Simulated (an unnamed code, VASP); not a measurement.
# Two plane-wave programs on Na2BrF

```
F Br Na
1.0
     1.88841    1.09027    6.22044
    -1.88841    1.09027    6.22044
     0.00000   -2.18054    6.22044
F Br Na
1 1 2
Direct
  0.00000 0.00000 0.00000
  0.50000 0.50000 0.50000
  0.26625 0.26625 0.26625
  0.73375 0.73375 0.73375
```

Alike in both runs: task single point; functional PBE; k mesh 6 × 6 × 6; no spin polarisation.

|  | VASP | unnamed code |
| --- | --- | --- |
| version | VASP 6.6.1 | unnamed code |
| potentials or method | VASP PAW PBE potentials, release 64 (F, Br, Na_pv) | plane waves, PAW |
| plane-wave cutoff (eV) | 520 | 420 |
| occupations | gaussian, width 0.01 eV | fixed |
| valence electrons in the cell | 28 | 32 |

```csv
,VASP,unnamed code,unnamed code less VASP
gap on the k mesh at the Fermi level (eV),3.14,3.15,+0.004
pressure (GPa),0.9,0.9,+0.06
rms of the force components (eV/Å),0.014,0.014,+0.0002
```

Atom by atom the forces differ by 0.000 eV/Å (rms over components). VASP's potentials hold 28 valence electrons a cell and the unnamed code's 32, so a difference there can come from the potentials and not from the codes.

How long it took:

- unnamed code: 0.71 s of wall time on 2 threads of an AMD EPYC 9R45 (Zen 5), started by `dft run input.yaml --threads 2 --pin off --max-ram 2764MiB --backend cpu --events-out ev --progress --plain --runs-dir out`.

Each time is that of a single run on a shared host, so it is rough. A time includes anything else that the run computed. The unnamed code was a development build. These times show the scale of the cost.
